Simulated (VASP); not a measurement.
# Ba (P6_3/mmc) in VASP: further runs

The runs below take Ba through single point, relaxation of cell and atoms, with PBEsol.

All numbers are computed with VASP 6.6.1; they aren't measurements. Logs are shortened: lines on timing, memory, paths and dates and some standing lists are left out, and cuts for length are marked.

### 1 The cell of the first run

It takes space group P6_3/mmc (No. 194, hexagonal). The conventional cell has a = 4.336 Å, b = 4.336 Å, c = 7.143 Å, α = 90.00°, β = 90.00°, γ = 120.00°. Ba (site symmetry -6m2) has 12 Ba at 4.34 to 4.36 Å within 5.7 Å.

This isn't the form of Ba at room conditions, which is bcc.

### 2 Single point, PBEsol

INCAR

```
PREC = Accurate ; ENCUT = 500
EDIFF = 1E-6 ; ISMEAR = 1
SIGMA = 0.05 ; LREAL = False
LASPH = True ; NELM = 120
ALGO = Normal ; ISIF = 2
LWAVE = False ; LCHARG = False
GGA = PS ; NBANDS = 17
GGA_COMPAT = False
```

KPOINTS

```
regular mesh
0
Gamma
  5 5 3
```

POSCAR

```
Ba
1.0
    4.3356447464      0.0000000000      0.0000000000
   -2.1678223732      3.7547784922      0.0000000000
    0.0000000000      0.0000000000      7.1431047534
Ba
2
Direct
    0.3333333333      0.6666666667      0.2500000000
    0.6666666667      0.3333333333      0.7500000000
```

Potentials or basis: VASP PAW PBE potentials, release 64 (Ba_sv).

Started as:

```
$ cat potpaw_PBE.64/Ba_sv/POTCAR > POTCAR
$ mpirun -np 1 vasp_std > vasp.out
```

OUTCAR:

```text
PREC = Accurate
   ENCUT = 500
   EDIFF = 1E-6
   ISMEAR = 1
   LREAL = False
   LASPH = True
   NELM = 120
   ISIF = 2
   GGA = PS

 ion  position               nearest neighbor table
   1  0.333  0.667  0.250-   2 4.36   2 4.36   2 4.36   2 4.36   2 4.36   2 4.36
   2  0.667  0.333  0.750-   1 4.36   1 4.36   1 4.36   1 4.36   1 4.36   1 4.36

  LATTYP: Found a hexagonal cell.
 ALAT       =     4.3356447464
 C/A-ratio  =     1.6475299918

  Lattice vectors:

 A1 = (   4.3356447464,   0.0000000000,   0.0000000000)
 A2 = (  -2.1678223732,   3.7547784922,   0.0000000000)
 A3 = (   0.0000000000,   0.0000000000,   7.1431047534)

Analysis of symmetry for initial positions (statically):
=====================================================================
 Subroutine PRICEL returns:
 Original cell was already a primitive cell.

 Routine SETGRP: Setting up the symmetry group for a
 hexagonal supercell.

 Subroutine GETGRP returns: Found 24 space group operations
 (whereof 12 operations were pure point group operations)
 out of a pool of 24 trial point group operations.

The static configuration has the point symmetry D_3d.
 The point group associated with its full space group is D_6h.

Analysis of symmetry for dynamics (positions and initial velocities):
=====================================================================
 Subroutine PRICEL returns:
 Original cell was already a primitive cell.

 Routine SETGRP: Setting up the symmetry group for a
 hexagonal supercell.

 Subroutine GETGRP returns: Found 24 space group operations
 (whereof 12 operations were pure point group operations)
 out of a pool of 24 trial point group operations.

The dynamic configuration has the point symmetry D_3d.
 The point group associated with its full space group is D_6h.

 Subroutine INISYM returns: Found 24 space group operations
 (whereof 12 operations are pure point group operations),
 and found     1 'primitive' translations

----------------------------------------------------------------------------------------

                                     Primitive cell

  volume of cell :     116.2854

  direct lattice vectors                    reciprocal lattice vectors
     4.335644746  0.000000000  0.000000000     0.230646203  0.133163648  0.000000000
    -2.167822373  3.754778492  0.000000000     0.000000000  0.266327295  0.000000000
     0.000000000  0.000000000  7.143104753     0.000000000  0.000000000  0.139995147

  length of vectors
     4.335644746  4.335644746  7.143104753     0.266327295  0.266327295  0.139995147

  position of ions in fractional coordinates (direct lattice)
     0.333333333  0.666666667  0.250000000
     0.666666667  0.333333333  0.750000000

  ion indices of the primitive-cell ions
   primitive index   ion index
                 1           1
                 2           2

----------------------------------------------------------------------------------------

 KPOINTS: regular mesh

Automatic generation of k-mesh.
 Grid dimensions read from file:
 generate k-points for:    5    5    3

 Generating k-lattice:

  Cartesian coordinates                     Fractional coordinates (reciprocal lattice)
     0.046129241  0.026632730  0.000000000     0.200000000 -0.000000000  0.000000000
     0.000000000  0.053265459  0.000000000     0.000000000  0.200000000  0.000000000
     0.000000000  0.000000000  0.046665049     0.000000000  0.000000000  0.333333333

  Length of vectors
     0.053265459  0.053265459  0.046665049

  Shift w.r.t. Gamma in fractional coordinates (k-lattice)
     0.000000000  0.000000000  0.000000000

 Subroutine IBZKPT returns following result:
 ===========================================

 Found     10 irreducible k-points:

 Following reciprocal coordinates:
            Coordinates               Weight
  0.000000  0.000000  0.000000      1.000000
  0.200000  0.000000  0.000000      6.000000
  0.400000  0.000000  0.000000      6.000000
  0.200000  0.200000  0.000000      6.000000
  0.400000  0.200000  0.000000      6.000000
  0.000000  0.000000  0.333333      2.000000
  0.200000  0.000000  0.333333     12.000000
  0.400000  0.000000  0.333333     12.000000
  0.200000  0.200000  0.333333     12.000000
  0.400000  0.200000  0.333333     12.000000
   k-points           NKPTS =     10   k-points in BZ     NKDIM =     10   number of bands    NBANDS=     17
   number of dos      NEDOS =    301   number of ions     NIONS =      2
   total plane-waves  NPLWV =  55296
   dimension x,y,z NGX =    32 NGY =   32 NGZ =   54
   dimension x,y,z NGXF=    64 NGYF=   64 NGZF=  108
   ions per type =               2
   NGX,Y,Z   is equivalent  to a cutoff of  12.27, 12.27, 12.57 a.u.
   NGXF,Y,Z  is equivalent  to a cutoff of  24.54, 24.54, 25.14 a.u.
 SYSTEM =  unknown system
   PREC   = accura    normal or accurate (medium, high low for compatibility)
   ISTART =      0    job   : 0-new  1-cont  2-samecut
   ICHARG =      2    charge: 1-file 2-atom 10-const
   ISPIN  =      1    spin polarized calculation?
   LNONCOLLINEAR =      F non collinear calculations
   LSORBIT =      F    spin-orbit coupling
   LASPH  =      T    aspherical Exc in radial PAW
   ENCUT  =  500.0 eV  36.75 Ry    6.06 a.u.   7.90  7.90 13.02*2*pi/ulx,y,z
   NELM   =    120;   NELMIN=  2; NELMDL= -5     # of ELM steps
   EDIFF  = 0.1E-05   stopping-criterion for ELM
   LREAL  =      F    real-space projection
   EDIFFG = 0.1E-04   stopping-criterion for IOM
   NSW    =      0    number of steps for IOM
   IBRION =     -1    ionic relax: 0-MD 1-quasi-New 2-CG
   NFREE  =      0    steps in history (QN), initial steepest desc. (CG)
   ISIF   =      2    stress and relaxation
   ISYM   =      2    0-nonsym 1-usesym 2-fastsym
   POTIM  = 0.5000    time-step for ionic-motion
   TEBEG  =    0.0;   TEEND  =   0.0 temperature during run
   PSTRESS=    0.0 pullay stress
   NELECT =      20.0000    total number of electrons
   NUPDOWN=      -1.0000    fix difference up-down
   EMIN   =  10.00;   EMAX   =-10.00  energy-range for DOS
   EFERMI =   0.00;   METHOD = LEGACY
   ISMEAR =     1;   SIGMA  =   0.05  broadening in eV -4-tet -1-fermi 0-gaus
   EFERMI_NEDOS =   21; number of points for ismear=-14 and -15
   IALGO  =     38    algorithm
   IMIX   =      4    mixing-type and parameters
     AMIX     =   0.40;   BMIX     =  1.00
     AMIX_MAG =   1.60;   BMIX_MAG =  1.00
  volume/ion in A,a.u.               =      58.14       392.37
  Fermi-wavevector in a.u.,A,eV,Ry     =   0.910423  1.720450 11.277458  0.828870
  Thomas-Fermi vector in A             =   2.034583
   LORBIT       =      0    0 simple, 1 ext, 2 COOP (PROOUT), +10 PAW based schemes
   GGA     = PS    functional components
   LHFCALC =     F    Hartree Fock is set to
   AEXX    =    0.0000 exact exchange contribution
   IVDW    =     0    specifies the selected vdW correction
   LEPSILON=     F    determine dielectric tensor
   LRPA    =     F    only Hartree local field effects (RPA)
 non-spin polarized calculation
 Methfessel and Paxton  Order N= 1 SIGMA  =   0.05
  energy-cutoff  :      500.00
  volume of cell :      116.29
 maximum number of plane-waves:      2969
 NGX is ok and might be reduce to    32

 number of electron      19.9999998 magnetization

 Free energy of the ion-electron system (eV)
  ---------------------------------------------------
  ext. energy  EPLUGINS =         0.00000000
  ---------------------------------------------------
  free energy    TOTEN  =        -4.29341420 eV

  energy without entropy =       -4.29488290  energy(sigma->0) =       -4.29390377

 E-fermi :   1.7507     XC(G=0):  -7.7716

 val. band max:        1.7094580190   @ k =   0.4000   0.2000   0.3333
 cond. band min:       1.8201522620   @ k =   0.4000   0.2000   0.0000
 fundamental gap:      0.1106942430
 Fermi energy:         1.7507188770

 k-point     1 :       0.0000    0.0000    0.0000
  band No.  band energies     occupation
      1     -26.9087      2.00000
      2     -26.8532      2.00000
      3     -12.3747      2.00000
      4     -11.8700      2.00000
      5     -11.8700      2.00000
      6     -11.7955      2.00000
[... 9 lines left out ...]
     16       4.1089      0.00000
     17       4.7275      0.00000

 k-point     2 :       0.2000    0.0000    0.0000
  band No.  band energies     occupation
      1     -26.8904      2.00000
      2     -26.8442      2.00000
      3     -12.3029      2.00000
      4     -12.0400      2.00000
      5     -11.9670      2.00000
      6     -11.9203      2.00000
[... 9 lines left out ...]
     16       4.3085      0.00000
     17       4.3342      0.00000

 k-point     3 :       0.4000    0.0000    0.0000
  band No.  band energies     occupation
      1     -26.8572      2.00000
      2     -26.8329      2.00000
      3     -12.3072      2.00000
      4     -12.2173      2.00000
      5     -12.1488      2.00000
      6     -11.9953      2.00000
[... 9 lines left out ...]
     16       5.8215      0.00000
     17       6.1315      0.00000

 k-point     4 :       0.2000    0.2000    0.0000
  band No.  band energies     occupation
      1     -26.8643      2.00000
      2     -26.8344      2.00000
      3     -12.1879      2.00000
      4     -12.1861      2.00000
      5     -12.1753      2.00000
      6     -11.9960      2.00000
[... 9 lines left out ...]
     16       4.8072      0.00000
     17       5.5802      0.00000

 k-point     5 :       0.4000    0.2000    0.0000
  band No.  band energies     occupation
      1     -26.8438      2.00000
      2     -26.8325      2.00000
      3     -12.2991      2.00000
      4     -12.2092      2.00000
      5     -12.1020      2.00000
      6     -12.0674      2.00000
[... 9 lines left out ...]
     16       5.7904      0.00000
     17       6.1287      0.00000

 k-point     6 :       0.0000    0.0000    0.3333
  band No.  band energies     occupation
      1     -26.8949      2.00000
      2     -26.8672      2.00000
      3     -12.2364      2.00000
      4     -11.9419      2.00000
      5     -11.8515      2.00000
      6     -11.8515      2.00000
[... 9 lines left out ...]
     16       3.8154      0.00000
     17       5.3762      0.00000

 k-point     7 :       0.2000    0.0000    0.3333
  band No.  band energies     occupation
      1     -26.8789      2.00000
      2     -26.8558      2.00000
      3     -12.2208      2.00000
      4     -12.0558      2.00000
      5     -11.9817      2.00000
      6     -11.8961      2.00000
[... 9 lines left out ...]
     16       4.3339      0.00000
     17       5.1811      0.00000

 k-point     8 :       0.4000    0.0000    0.3333
  band No.  band energies     occupation
      1     -26.8511      2.00000
      2     -26.8390      2.00000
      3     -12.3461      2.00000
      4     -12.2926      2.00000
      5     -12.0177      2.00000
      6     -11.9644      2.00000
[... 9 lines left out ...]
     16       5.2543      0.00000
     17       5.8161      0.00000

 k-point     9 :       0.2000    0.2000    0.3333
  band No.  band energies     occupation
      1     -26.8568      2.00000
      2     -26.8419      2.00000
      3     -12.2637      2.00000
      4     -12.2240      2.00000
      5     -12.0230      2.00000
      6     -12.0106      2.00000
[... 9 lines left out ...]
     16       4.7435      0.00000
     17       5.6203      0.00000

 k-point    10 :       0.4000    0.2000    0.3333
  band No.  band energies     occupation
      1     -26.8409      2.00000
      2     -26.8353      2.00000
      3     -12.3247      2.00000
      4     -12.2844      2.00000
      5     -12.1129      2.00000
      6     -12.0414      2.00000
[... 9 lines left out ...]
     16       4.9561      0.00000
     17       6.0253      0.00000

------------------------ aborting loop because EDIFF is reached ----------------------------------------

  FORCE on cell =-STRESS in cart. coord.  units (eV):
  Direction    XX          YY          ZZ          XY          YZ          ZX
  --------------------------------------------------------------------------------------
  -------------------------------------------------------------------------------------
  Total        0.0610764      0.0610764      0.0744013      0.0000000     -0.0000000      0.0000000
  in kB        0.8415088      0.8415088      1.0250993      0.0000000     -0.0000000      0.0000000
  external PRESSURE =       0.9027056 kB  Pullay stress =       0.0000000 kB

 VOLUME and BASIS-vectors are now :
 -----------------------------------------------------------------------------
  energy-cutoff  :      500.00
  volume of cell :      116.29
      direct lattice vectors                 reciprocal lattice vectors
     4.335644746  0.000000000  0.000000000     0.230646203  0.133163648  0.000000000
    -2.167822373  3.754778492  0.000000000     0.000000000  0.266327295  0.000000000
     0.000000000  0.000000000  7.143104753     0.000000000  0.000000000  0.139995147

 POSITION                                       TOTAL-FORCE (eV/Angst)
 -----------------------------------------------------------------------------------
     -0.00000      2.50319      1.78578         0.000000      0.000000      0.000000
      2.16782      1.25159      5.35733        -0.000000     -0.000000      0.000000
 -----------------------------------------------------------------------------------
    total drift:                               -0.000000      0.000000     -0.000000

  FREE ENERGIE OF THE ION-ELECTRON SYSTEM (eV)
  ---------------------------------------------------
  free  energy   TOTEN  =        -4.2934142017 eV

  energy  without entropy=       -4.2948828984  energy(sigma->0) =       -4.29390377
```

Wall time 7.5 s (1 thread of Intel Xeon (Emerald Rapids), shared host); peak memory 0.22 GiB.

What came out:

| Quantity | Value |
| --- | --- |
| Free energy | -4.2934 eV |
| Pressure | 0.1 GPa |
| Band gap on the k mesh | zero (bands 10 and 11 overlap by 0.24 eV) |

Levels at points of the mesh, in eV from the Fermi level:
```
           k point  band 7  band 8  band 9  band 10  band 11  band 12  band 13  band 14
(0.00, 0.00, 0.00)  -13.55  -13.53   -2.75    -0.95     1.37     1.85     1.91     1.91
```

Caveat: the PAW data sets were made with another functional, which shifts forces and pressure a little; spin-orbit coupling is left out, which moves the levels of the heavy elements.

### 3 Relaxation of cell and atoms, PBEsol

This run uses another cell than the first one, of 63.16 Å³/atom.

INCAR

```
  ALGO = Normal
  EDIFF = 1E-7
  EDIFFG = -0.03
  ENCUT = 500
  GGA = PS
  GGA_COMPAT = F
  IBRION = 2
  ISIF = 3
  ISMEAR = 1
  LASPH = T
  LCHARG = F
  LREAL = F
  LWAVE = F
  NELM = 120
  NELMIN = 4
  NSW = 80
  PREC = Accurate
  SIGMA = 0.05
```

KPOINTS

```
k-points
0
Gamma
  5 5 3
```

POSCAR

```
Ba
1.0
    4.4700000000      0.0000000000      0.0000000000
   -2.2350000000      3.8711335549      0.0000000000
    0.0000000000      0.0000000000      7.2995100000
Ba
2
Direct
    0.3333333333      0.6666666667      0.2500000000
    0.6666666667      0.3333333333      0.7500000000
```

Potentials or basis: VASP PAW PBE potentials, release 64 (Ba_sv).

Started as:

```
$ cat potpaw_PBE.64/Ba_sv/POTCAR > POTCAR
$ mpirun -np 1 vasp_std > vasp.out
```

OUTCAR:

```text
EDIFF = 1E-7
   EDIFFG = -0.03
   ENCUT = 500
   GGA = PS
   IBRION = 2
   ISIF = 3
   ISMEAR = 1
   LASPH = T
   LREAL = F
   NELM = 120
   NELMIN = 4
   NSW = 80
   PREC = Accurate

 ion  position               nearest neighbor table
   1  0.333  0.667  0.250-   2 4.47   2 4.47   2 4.47   2 4.47   2 4.47   2 4.47
   2  0.667  0.333  0.750-   1 4.47   1 4.47   1 4.47   1 4.47   1 4.47   1 4.47

  LATTYP: Found a hexagonal cell.
 ALAT       =     4.4700000000
 C/A-ratio  =     1.6330000000

  Lattice vectors:

 A1 = (   4.4700000000,   0.0000000000,   0.0000000000)
 A2 = (  -2.2350000000,   3.8711335549,   0.0000000000)
 A3 = (   0.0000000000,   0.0000000000,   7.2995100000)

Analysis of symmetry for initial positions (statically):
=====================================================================
 Subroutine PRICEL returns:
[... 169 lines left out ...]
  in kB       -7.1870513     -7.1870513     -5.1534616      0.0000000     -0.0000000      0.0000000
  external PRESSURE =      -6.5091881 kB  Pullay stress =       0.0000000 kB
[... 59 lines left out ...]
--------------------------------------- Ionic step        3  -------------------------------------------

 number of electron      19.9999998 magnetization

 Free energy of the ion-electron system (eV)
  ---------------------------------------------------
  ext. energy  EPLUGINS =         0.00000000
  ---------------------------------------------------
  free energy    TOTEN  =        -4.29371663 eV

  energy without entropy =       -4.29519144  energy(sigma->0) =       -4.29420824

 E-fermi :   1.7164     XC(G=0):  -7.7400

 val. band max:        1.6753022356   @ k =   0.4000   0.2000   0.3333
 cond. band min:       1.7880155129   @ k =   0.4000   0.2000   0.0000
 fundamental gap:      0.1127132773
 Fermi energy:         1.7164416660

 k-point     1 :       0.0000    0.0000    0.0000
  band No.  band energies     occupation
      1     -26.9553      2.00000
      2     -26.9018      2.00000
      3     -12.4119      2.00000
      4     -11.9225      2.00000
      5     -11.9225      2.00000
      6     -11.8495      2.00000
      7     -11.8495      2.00000
      8     -11.8370      2.00000
      9      -1.0306      2.00000
     10       0.7721      2.00000
     11       3.0656      0.00000
     12       3.5646      0.00000
     13       3.6176      0.00000
     14       3.6176      0.00000
[... 180 lines left out ...]
  FREE ENERGIE OF THE ION-ELECTRON SYSTEM (eV)
  ---------------------------------------------------
  free  energy   TOTEN  =        -4.2937166330 eV

  energy  without entropy=       -4.2951914431  energy(sigma->0) =       -4.29420824

 reached required accuracy - stopping structural energy minimisation
```

OSZICAR:

```text
N       E                     dE             d eps       ncg     rms          rms(c)
DAV:   1     0.146158659236E+03    0.14616E+03   -0.81361E+03   280   0.112E+03
DAV:   2     0.542844463843E+01   -0.14073E+03   -0.13829E+03   410   0.220E+02
DAV:   3    -0.397546217650E+01   -0.94039E+01   -0.93761E+01   378   0.628E+01
[... 27 lines left out ...]
DAV:   6    -0.429371645774E+01   -0.36616E-04   -0.40321E-05   342   0.449E-02    0.637E-03
DAV:   7    -0.429371761812E+01   -0.11604E-05   -0.37478E-06   432   0.906E-03    0.306E-03
DAV:   8    -0.429371689487E+01    0.72325E-06   -0.40005E-07   288   0.466E-03    0.126E-03
DAV:   9    -0.429371667952E+01    0.21535E-06   -0.23526E-08   158   0.141E-03    0.245E-04
DAV:  10    -0.429371663304E+01    0.46478E-07   -0.16511E-08   158   0.802E-04
   3 F= -.42937166E+01 E0= -.42942082E+01  d E =-.195515E-01
```

CONTCAR:

```text
Ba
   1.00000000000000
     4.3508321094656672    0.0000000000000000    0.0000000000000000
    -2.1754160547328336    3.7679311343831796    0.0000000000000000
     0.0000000000000000   -0.0000000000000000    7.1599716021517548
  Ba
     2
Direct
     0.3333333332999970    0.6666666667000030    0.2500000000000000
     0.6666666667000030    0.3333333332999970    0.7500000000000000

  0.00000000E+00  0.00000000E+00  0.00000000E+00
  0.00000000E+00  0.00000000E+00  0.00000000E+00
```

Run time: 51 s. Hardware: 1 thread of Intel Xeon 8481C, shared host; peak memory 0.26 GiB.

What came out:

- Free energy: -4.2937 eV
- Relaxed volume: 58.69 Å³/atom
- Relaxed cell: a = 4.351 Å, b = 4.351 Å, c = 7.160 Å, α = 90.00°, β = 90.00°, γ = 120.00°
- Space group after relaxing (to 0.1 Å): P6_3/mmc (No. 194)
- Energy gained by relaxing: 9.8 meV/atom
- Ionic steps: 3
- Pressure after relaxing: 0.0 GPa
- Band gap on the k mesh: zero (bands 10 and 11 overlap by 0.23 eV)

Step by step:
| step | energy change (eV) | largest force (eV/Å) | pressure (GPa) | volume (Å³) |
| --- | --- | --- | --- | --- |
| 1 | 0.0000 | 0.0000 | -0.65 | 126.31 |
| 2 | -0.0146 | 0.0000 | -0.34 | 121.68 |
| 3 | -0.0196 | 0.0000 | -0.01 | 117.38 |

Final structure:
```
Ba
1.0
     4.35083    0.00000    0.00000
    -2.17542    3.76793    0.00000
     0.00000    0.00000    7.15997
Ba
2
Cartesian
  0.0000 2.5120 1.7900
  2.1754 1.2560 5.3700
```

Caveat: the PAW data sets were made with another functional, which shifts forces and pressure a little; spin-orbit coupling is left out, which moves the levels of the heavy elements.

The gap in the log of VASP goes by the Fermi energy; the results here count the filled bands.